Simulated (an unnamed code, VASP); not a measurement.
# One calculation of HPt6, two programs

```xyz
14
Lattice="5.6143 0.0000 0.0000 0.0000 5.6143 0.0000 0.0000 0.0000 21.8514" Properties=species:S:1:pos:R:3 pbc="T T T"
Pt    1.4036    1.4036    4.0000
Pt    1.4036    4.2107    4.0000
Pt    4.2107    1.4036    4.0000
Pt    4.2107    4.2107    4.0000
Pt    0.0000    0.0000    5.9264
Pt    0.0000    2.8072    5.9264
Pt    2.8072    0.0000    5.9264
Pt    2.8072    2.8072    5.9264
Pt    1.4036    1.4036    7.8514
Pt    1.4036    4.2107    7.8514
Pt    4.2107    1.4036    7.8514
Pt    4.2107    4.2107    7.8514
H    -1.3250    0.0000    8.9414
H     1.3250    0.0000    8.9414
```

Alike in both runs: task single point; functional PBE; k mesh 5 × 5 × 1; occupations gaussian, width 0.1 eV; no spin polarisation.

```csv
,VASP,unnamed code
version,VASP 6.6.1,unnamed code
potentials or method,"VASP PAW PBE potentials, release 64 (Pt, H)","scalar-relativistic, plane waves, PAW"
plane-wave cutoff (eV),520,420
valence electrons in the cell,122,218
```

The unnamed code gave:

```
gap on the k mesh at the Fermi level (eV) : none
rms of the force components (eV/Å)        : 0.193
```

**Question.** Estimate VASP's values.

**Answer.** gap on the k mesh at the Fermi level (eV): none; rms of the force components (eV/Å): 0.185.

Atom by atom the forces differ by 0.011 eV/Å (rms over components). A gap of «none» marks a metal or a gap that the smearing closes. VASP's potentials hold 122 valence electrons a cell and the unnamed code's 218, so a difference there can come from the potentials and not from the codes.

Spin-orbit coupling is off throughout.

Run times:

|  | VASP | unnamed code |
| --- | --- | --- |
| wall time | not given | 66 s |
| run on | 1 core | 4 threads |
| processor | AMD EPYC 9R45 (Zen 5) | Arm Neoverse N1 |
| launch command | `mpirun -np 1 vasp_std > vasp.out` | `dft run input.yaml --threads 4 --pin off --max-ram 12288MiB --backend cpu --events-out ev --progress --plain --runs-dir out` |

Each time is that of a single run on a host shared with other jobs, which can slow it. A time includes anything else that the run computed. The unnamed code was a development build.
